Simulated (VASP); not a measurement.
Input of a VASP 6.6.1 run:

Contents of INCAR:

```
ALGO     = Normal         # electronic algorithm
EDIFF    = 1E-6           # SCF threshold, eV
ENCUT    = 520            # plane-wave cutoff, eV
GGA      = RE             # functional
ISIF     = 2              # what is computed and relaxed
ISMEAR   = -1             # smearing method
LASPH    = T              # aspherical terms in the spheres
LCHARG   = T              # write CHGCAR
LELF     = T              # ELF
LREAL    = F              # projectors in reciprocal space
LVHAR    = T            
LWAVE    = F              # write WAVECAR
NBANDS   = 19             # bands
NELM     = 60             # most SCF steps
PREC     = Accurate       # precision mode
SIGMA    = 0.1            # smearing width, eV
```

The input KPOINTS:

```
k-points
0
Gamma
  11 11 14
```

POSCAR

```
Fe
1.0
    3.8786827639      0.0000000000      0.0000000000
   -1.9393413819      3.3590378067      0.0000000000
    0.0000000000      0.0000000000      2.4378897406
Fe
3
Direct
    0.0000000000      0.0000000000      0.0000000000
    0.3333333333      0.6666666667      0.5000000000
    0.6666666667      0.3333333333      0.5000000000
```

Potentials or basis: VASP PAW PBE potentials, release 64 (Fe).

Command:

```console
$ cat potpaw_PBE.64/Fe/POTCAR > POTCAR
$ mpirun -np 1 vasp_std > vasp.out
```

Question: Predict the band gap on the k mesh.

Answer: Zero (bands 12 and 13 overlap by 1.44 eV).

Question: Estimate the pressure.

Answer: -0.5 GPa.

Stress tensor (GPa, compression positive):
```
-0.39  0.00  0.00
 0.00 -0.39  0.00
 0.00  0.00 -0.65
```

Caveat: the PAW data sets were made with another functional, which shifts forces and pressure a little; the run has no spin polarisation. Spin polarisation is off, so any magnetic state and its effect on volume and gap are missing.

Cost: the revPBE single point behind this (3 atoms in its input) took 98 s on one MPI rank of Intel Xeon 8259CL. The host was shared with other jobs, which can slow a run.
